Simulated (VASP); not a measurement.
Write the native input for VASP 6.6.1 that does the following.

| Item | Value |
| --- | --- |
| Task | relaxation of shape and atoms at fixed volume |
| Functional | LDA |
| Potentials or basis | VASP PAW LDA potentials, release 64 (Ac, P) |
| Cutoff | 600 eV |
| k mesh | 8 × 8 × 8 |
| Occupations | gaussian, width 0.05 eV |
| Spin | no spin polarisation |
| Dipole correction | no |
| Further INCAR settings | ALGO = Fast; EDIFF = 1e-07; IBRION = 2; EDIFFG = -0.01; NSW = 60; ISIF = 4 |

The structure of AcP lies in POSCAR:

```
AcP
1.0
    2.1727516777      1.2544387661      3.5438996263
   -2.1727516777      1.2544387661      3.5438996263
    0.0000000000     -2.5088775319      3.5438996264
Ac P
1 1
Direct
    0.5000000000      0.5000000000      0.5000000000
    0.0000000000      0.0000000000      0.0000000000
```

These files were run (other wordings do the same):

INCAR

```
ALGO = Fast
EDIFF = 1E-7
EDIFFG = -0.01
ENCUT = 600
IBRION = 2
ISIF = 4
ISMEAR = 0
LASPH = T
LCHARG = F
LREAL = F
LWAVE = F
NELM = 80
NSW = 60
PREC = Accurate
SIGMA = 0.05
```

KPOINTS

```
k-points
0
Gamma
  8 8 8
```

Potentials or basis: VASP PAW LDA potentials, release 64 (Ac, P).

Command:

```console
$ cat potpaw_LDA.64/Ac/POTCAR potpaw_LDA.64/P/POTCAR > POTCAR
$ mpirun -np 1 vasp_std > vasp.out
```

Results of the run:

```
Pressure after relaxing : 1.6 GPa
Band gap on the k mesh  : zero (bands 8 and 9 overlap by 0.02 eV)
```

Caveat: spin-orbit coupling is left out, which moves the levels of the heavy elements.

Run time: 64 s on 1 thread of Intel(R) Xeon(R) Platinum 8559C (Emerald Rapids) (shared host), peak memory 0.24 GiB.
